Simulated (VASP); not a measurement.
# ScAlN2 (P4/mmm) in VASP: further runs, part 2 of 2

VASP 6.6.1. The steps go on from the part before.

### 3 Single point, PBE

Input file INCAR:

```
SYSTEM = ScAlN2
PREC = Accurate
ENCUT = 600
EDIFF = 1E-6
ISMEAR = 0
SIGMA = 0.01
LREAL = .FALSE.
LASPH = .TRUE.
NELM = 120
ALGO = Normal
ISIF = 2
LWAVE = .FALSE.
LCHARG = .FALSE.
GGA = PE
NBANDS = 20
GGA_COMPAT = .FALSE.
```

Input file KPOINTS:

```
Automatic mesh
0
G
  4 4 4
  0 0 0
```

Input file POSCAR:

```
ScAlN2
1.0
    3.0446085440      0.0000000000      0.0000000000
    0.0000000000      3.0446085440      0.0000000000
    0.0000000000      0.0000000000      4.3189807810
Sc N Al
1 2 1
Direct
    0.0000000000      0.0000000000      0.0000000000
    0.0000000000      0.0000000000      0.5000000000
    0.5000000000      0.5000000000      0.0000000000
    0.5000000000      0.5000000000      0.5000000000
```

Potentials or basis: VASP PAW PBE potentials, release 64 (Sc_sv, N, Al).

Run with:

```bash
> cat potpaw_PBE.64/Sc_sv/POTCAR potpaw_PBE.64/N/POTCAR potpaw_PBE.64/Al/POTCAR > POTCAR
> mpirun -np 1 vasp_std > vasp.out
```

OUTCAR:

```text
SYSTEM = ScAlN2
   PREC = Accurate
   ENCUT = 600
   EDIFF = 1E-6
   ISMEAR = 0
   LREAL = .FALSE.
   LASPH = .TRUE.
   NELM = 120
   ISIF = 2
   GGA = PE

 ion  position               nearest neighbor table
   1  0.000  0.000  0.000-   3 2.15   3 2.15   3 2.15   3 2.15   2 2.16   2 2.16   4 3.05   4 3.05
                             4 3.05   4 3.05   4 3.05   4 3.05   4 3.05   4 3.05
   2  0.000  0.000  0.500-   4 2.15   4 2.15   4 2.15   4 2.15   1 2.16   1 2.16
   3  0.500  0.500  0.000-   1 2.15   1 2.15   1 2.15   1 2.15   4 2.16   4 2.16
   4  0.500  0.500  0.500-   2 2.15   2 2.15   2 2.15   2 2.15   3 2.16   3 2.16   1 3.05   1 3.05
                             1 3.05   1 3.05   1 3.05   1 3.05   1 3.05   1 3.05

  LATTYP: Found a simple tetragonal cell.
 ALAT       =     3.0446085440
 C/A-ratio  =     1.4185668596

  Lattice vectors:

 A1 = (   3.0446085440,   0.0000000000,   0.0000000000)
 A2 = (   0.0000000000,   3.0446085440,   0.0000000000)
 A3 = (   0.0000000000,   0.0000000000,   4.3189807810)

Analysis of symmetry for initial positions (statically):
=====================================================================
 Subroutine PRICEL returns:
 Original cell was already a primitive cell.

 Routine SETGRP: Setting up the symmetry group for a
 simple tetragonal supercell.

 Subroutine GETGRP returns: Found 16 space group operations
 (whereof 16 operations were pure point group operations)
 out of a pool of 16 trial point group operations.

The static configuration has the point symmetry D_4h.

Analysis of symmetry for dynamics (positions and initial velocities):
=====================================================================
 Subroutine PRICEL returns:
 Original cell was already a primitive cell.

 Routine SETGRP: Setting up the symmetry group for a
 simple tetragonal supercell.

 Subroutine GETGRP returns: Found 16 space group operations
 (whereof 16 operations were pure point group operations)
 out of a pool of 16 trial point group operations.

The dynamic configuration has the point symmetry D_4h.

 Subroutine INISYM returns: Found 16 space group operations
[... 115 lines left out ...]
  volume/ion in A,a.u.               =      10.01        67.54
  Fermi-wavevector in a.u.,A,eV,Ry     =   1.380375  2.608531 25.925030  1.905436
  Thomas-Fermi vector in A             =   2.505258
   LORBIT       =      0    0 simple, 1 ext, 2 COOP (PROOUT), +10 PAW based schemes
   GGA     = PE    functional components
   LHFCALC =     F    Hartree Fock is set to
   AEXX    =    0.0000 exact exchange contribution
   IVDW    =     0    specifies the selected vdW correction
   LEPSILON=     F    determine dielectric tensor
   LRPA    =     F    only Hartree local field effects (RPA)
 non-spin polarized calculation
 Gauss-broadening in eV      SIGMA  =   0.01
  energy-cutoff  :      600.00
  volume of cell :       40.04
 maximum number of plane-waves:      1368
   NGX = 13   NGY = 13   NGZ = 17

 number of electron      24.0000006 magnetization

 Free energy of the ion-electron system (eV)
  ---------------------------------------------------
  ext. energy  EPLUGINS =         0.00000000
  ---------------------------------------------------
  free energy    TOTEN  =       -32.10722824 eV

  energy without entropy =      -32.10722824  energy(sigma->0) =      -32.10722824

 E-fermi :   7.6522     XC(G=0): -12.0025

 val. band max:        7.5451815422   @ k =   0.0000   0.0000   0.0000
 cond. band min:       8.1869933315   @ k =   0.0000   0.0000   0.0000
 fundamental gap:      0.6418117893
 Fermi energy:         7.6521838037

 k-point     1 :       0.0000    0.0000    0.0000
  band No.  band energies     occupation
      1     -40.2744      2.00000
      2     -19.0739      2.00000
      3     -18.7804      2.00000
      4     -18.7804      2.00000
      5      -8.1433      2.00000
      6      -5.7527      2.00000
[... 403 lines left out ...]
     19      16.8153      0.00000
     20      16.9071      0.00000

------------------------ aborting loop because EDIFF is reached ----------------------------------------

  FORCE on cell =-STRESS in cart. coord.  units (eV):
  Direction    XX          YY          ZZ          XY          YZ          ZX
  --------------------------------------------------------------------------------------
  -------------------------------------------------------------------------------------
  Total        1.2029358      1.2029358      0.9664100      0.0000000     -0.0000000      0.0000000
  in kB       48.1403041     48.1403041     38.6747768      0.0000000     -0.0000000      0.0000000
  external PRESSURE =      44.9851283 kB  Pullay stress =       0.0000000 kB

 VOLUME and BASIS-vectors are now :
 -----------------------------------------------------------------------------
  energy-cutoff  :      600.00
  volume of cell :       40.04
      direct lattice vectors                 reciprocal lattice vectors
     3.044608544  0.000000000  0.000000000     0.328449449  0.000000000  0.000000000
     0.000000000  3.044608544  0.000000000     0.000000000  0.328449449  0.000000000
     0.000000000  0.000000000  4.318980781     0.000000000  0.000000000  0.231536108

 POSITION                                       TOTAL-FORCE (eV/Angst)
 -----------------------------------------------------------------------------------
      0.00000      0.00000      0.00000         0.000000      0.000000      0.000000
      0.00000      0.00000      2.15949         0.000000      0.000000      0.000000
      1.52230      1.52230      0.00000         0.000000      0.000000      0.000000
      1.52230      1.52230      2.15949         0.000000      0.000000      0.000000
 -----------------------------------------------------------------------------------
    total drift:                                0.000000     -0.000000     -0.000000

  FREE ENERGIE OF THE ION-ELECTRON SYSTEM (eV)
  ---------------------------------------------------
  free  energy   TOTEN  =       -32.1072282425 eV

  energy  without entropy=      -32.1072282425  energy(sigma->0) =      -32.10722824
```

OSZICAR:

```text
N       E                     dE             d eps       ncg     rms          rms(c)
DAV:   1     0.220721050329E+03    0.22072E+03   -0.12119E+04   736   0.140E+03
DAV:   2    -0.152693778590E+02   -0.23599E+03   -0.22899E+03   752   0.395E+02
DAV:   3    -0.375927121651E+02   -0.22323E+02   -0.21113E+02  1052   0.113E+02
DAV:   4    -0.383450485778E+02   -0.75234E+00   -0.74947E+00  1064   0.207E+01
DAV:   5    -0.383517989510E+02   -0.67504E-02   -0.67459E-02   968   0.194E+00    0.184E+01
DAV:   6    -0.321707450409E+02    0.61811E+01   -0.25329E+01  1164   0.444E+01    0.752E+00
DAV:   7    -0.321582541672E+02    0.12491E-01   -0.11649E+00   972   0.841E+00    0.519E+00
DAV:   8    -0.321140067818E+02    0.44247E-01   -0.20565E-01  1120   0.438E+00    0.105E+00
DAV:   9    -0.321075423168E+02    0.64645E-02   -0.15607E-02   952   0.887E-01    0.391E-01
DAV:  10    -0.321073500635E+02    0.19225E-03   -0.70024E-03  1136   0.822E-01    0.157E-01
DAV:  11    -0.321072255485E+02    0.12451E-03   -0.62847E-04  1116   0.235E-01    0.325E-02
DAV:  12    -0.321072298754E+02   -0.43269E-05   -0.40109E-05  1004   0.547E-02    0.190E-02
DAV:  13    -0.321072283721E+02    0.15033E-05   -0.10472E-05   892   0.248E-02    0.340E-03
DAV:  14    -0.321072282425E+02    0.12964E-06   -0.67824E-07   532   0.905E-03
   1 F= -.32107228E+02 E0= -.32107228E+02  d E =-.332503E-53
```

stdout:

```text
POSCAR found type information on POSCAR ScN Al
 POSCAR found :  3 types and       4 ions
 scaLAPACK will be used
 LDA part: xc-table for (Slater+PW92), standard interpolation
 POSCAR, INCAR and KPOINTS ok, starting setup
 FFT: planning ... GRIDC
 FFT: planning ... GRID_SOFT
 FFT: planning ... GRID
 WAVECAR not read
 entering main loop
```

It took 30 s on 1 thread of Intel Xeon 8259CL, shared host; peak memory 0.16 GiB.

What came out:

- Free energy: -32.1072 eV
- Pressure: 4.5 GPa
- Band gap on the k mesh: 0.64 eV, direct

Stress tensor (GPa, compression positive):
```
4.81 0.00 0.00
0.00 4.81 0.00
0.00 0.00 3.87
```

Caveat: the k points lie up to 0.52 Å⁻¹ apart.

### 4 Single point, LDA

Input file INCAR:

```
SYSTEM = ScAlN2
  PREC = Accurate
  ENCUT = 600
  EDIFF = 1E-6
  ISMEAR = 0
  SIGMA = 0.01
  LREAL = .FALSE.
  LASPH = .TRUE.
  NELM = 120
  ALGO = Normal
  ISIF = 2
  LWAVE = .FALSE.
  LCHARG = .FALSE.
  GGA = CA
  NBANDS = 20
  GGA_COMPAT = .FALSE.
```

KPOINTS is that of step 3.

POSCAR is that of step 3.

Potentials or basis: VASP PAW LDA potentials, release 64 (Sc_sv, N, Al).

Run with:

```bash
> cat potpaw_LDA.64/Sc_sv/POTCAR potpaw_LDA.64/N/POTCAR potpaw_LDA.64/Al/POTCAR > POTCAR
> mpirun -np 1 vasp_std > vasp.out
```

It took 24 s on 1 thread of Intel Xeon 8259CL, shared host; peak memory 0.15 GiB.

It converged, with:

```
Free energy            : -35.4518 eV
Pressure               : -6.3 GPa
Band gap on the k mesh : 0.49 eV, direct
```

Stress tensor (GPa, compression positive):
```
-6.04  0.00  0.00
 0.00 -6.04  0.00
 0.00  0.00 -6.83
```

Levels at points of the mesh, in eV from the valence-band top:
```tsv
k point	band 10	band 11	band 12	band 13	band 14	band 15
(0.00, 0.00, 0.00)	-0.04	0.00	0.00	0.49	2.38	3.74
(0.50, 0.00, 0.00)	-2.94	-1.67	-1.29	4.31	4.58	5.18
(0.50, 0.50, 0.00)	-1.24	-1.24	-0.75	1.03	1.03	1.98
(0.00, 0.00, 0.50)	-2.28	-0.48	-0.48	0.76	4.60	5.14
(0.50, 0.00, 0.50)	-2.90	-1.67	-1.51	4.76	5.03	5.37
(0.50, 0.50, 0.50)	-2.87	-2.25	-2.25	3.80	3.80	5.40
```

Caveat: the k points lie up to 0.52 Å⁻¹ apart.

### 5 Single point, PBE

Input file INCAR:

```
PREC = Accurate ; ENCUT = 600
EDIFF = 1E-6 ; ISMEAR = 0
SIGMA = 0.01 ; LREAL = False
LASPH = True ; NELM = 120
ALGO = Normal ; ISIF = 2
LWAVE = False ; LCHARG = False
GGA = PE ; NBANDS = 20
GGA_COMPAT = False
```

Input file KPOINTS:

```
Automatic mesh
0
Gamma
  6 6 4
```

POSCAR is that of step 4.

Potentials or basis: VASP PAW PBE potentials, release 64 (Sc_sv, N, Al).

Run with:

```bash
> cat potpaw_PBE.64/Sc_sv/POTCAR potpaw_PBE.64/N/POTCAR potpaw_PBE.64/Al/POTCAR > POTCAR
> mpirun -np 1 vasp_std > vasp.out
```

Wall time 43 s (1 thread of Intel Xeon 8259CL, shared host); peak memory 0.17 GiB.

Results (log left out):

- Free energy: -32.1652 eV
- Pressure: 4.2 GPa
- Band gap on the k mesh: 0.68 eV, direct

Stress tensor (GPa, compression positive):
```
4.16 0.00 0.00
0.00 4.16 0.00
0.00 0.00 4.35
```

Levels at points of the mesh, in eV from the valence-band top:
```tsv
k point	band 8	band 9	band 10	band 11	band 12	band 13	band 14	band 15	band 16	band 17
(0.00, 0.00, 0.00)	-2.13	-2.13	-0.04	0.00	0.00	0.68	2.37	3.90	3.90	4.67
(0.50, 0.00, 0.00)	-4.59	-4.47	-2.90	-1.67	-1.28	4.46	4.71	5.28	6.48	6.64
(0.50, 0.50, 0.00)	-5.56	-3.02	-1.24	-1.24	-0.76	1.20	1.20	2.12	5.78	6.27
(0.00, 0.00, 0.50)	-4.03	-2.24	-2.24	-0.47	-0.47	0.95	4.70	5.24	5.28	5.28
(0.50, 0.00, 0.50)	-5.00	-2.95	-2.86	-1.64	-1.48	4.80	5.18	5.50	5.50	5.64
(0.50, 0.50, 0.50)	-5.68	-4.17	-2.84	-2.25	-2.25	3.95	3.95	5.56	6.28	6.79
```

### 6 The runs side by side

| level | potentials or basis | k mesh | cutoff (eV) | grid for exact exchange (PRECFOCK) | screening parameter | gap on the mesh (eV) | pressure (GPa) |
| --- | --- | --- | --- | --- | --- | --- | --- |
| HSE06 | VASP PAW PBE potentials, release 64 (Sc_sv, N, Al) | 4 × 4 × 4 | 520 | Normal | 0.2079 1/Å | 1.83 | -0.3 |
| PBE | VASP PAW PBE potentials, release 64 (Sc_sv, N, Al) | 4 × 4 × 4 | 600 | - | - | 0.64 | 4.5 |
| LDA | VASP PAW LDA potentials, release 64 (Sc_sv, N, Al) | 4 × 4 × 4 | 600 | - | - | 0.49 | -6.3 |
| PBE | VASP PAW PBE potentials, release 64 (Sc_sv, N, Al) | 6 × 6 × 4 | 600 | - | - | 0.68 | 4.2 |

Alike in all rows: task single point; no spin polarisation; cell as given; smearing gaussian 0.01 eV.

Caveats: some runs use coarse meshes; the PAW data sets were made with another functional, which shifts forces and pressure a little (some runs).

Total energies depend on the potentials used, so only differences within one code and one set of settings carry meaning.
